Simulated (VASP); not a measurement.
Here is a VASP 6.6.1 calculation.

File INCAR:

```
SYSTEM = PtS2
PREC = Accurate
ENCUT = 400
EDIFF = 1E-6
ISMEAR = 0
SIGMA = 0.1
LREAL = .FALSE.
LASPH = .TRUE.
NELM = 120
ALGO = Normal
ISIF = 2
LWAVE = .FALSE.
LCHARG = .FALSE.
LDIPOL = .TRUE.
IDIPOL = 3
DIPOL = 0.5 0.5 0.380
GGA = PE
IVDW = 12
NBANDS = 31
GGA_COMPAT = .FALSE.
NELMDL = -8
```

KPOINTS

```
Automatic mesh
0
G
  12 12 1
  0 0 0
```

File POSCAR:

```
PtS2
1.0
    3.4284635896      0.0000000000      0.0000000000
   -1.7142317948      2.9691365645      0.0000000000
    0.0000000000      0.0000000000     23.1690059799
Pt S
2 4
Direct
    0.0000000000      0.0000000000      0.2553951387
    1.3333333333      0.6666666667      0.5046290935
    0.3333333333      0.6666666667      0.3165652854
    0.3333333333      0.6666666667      0.1942249920
    1.0000000000      0.0000000000      0.5657992402
    1.0000000000      0.0000000000      0.4434589468
```

Potentials or basis: VASP PAW PBE potentials, release 64 (Pt, S).

The run is started by

```sh
$ cat potpaw_PBE.64/Pt/POTCAR potpaw_PBE.64/S/POTCAR > POTCAR
$ mpirun -np 1 vasp_std > vasp.out
```

(1) Estimate the dispersion energy per atom.

(2) Estimate the largest force.

Results:

(1) -0.336 eV.

(2) 0.534 eV/Å.

Caveat: the cell differs from its parent crystal (layers slid over each other).

Time and hardware: the PBE+D3(BJ) single point behind this (6 atoms in its input) took 2.3 min (wall time) on one MPI rank of Intel Xeon 8481C. The host was shared, so the time is rough.
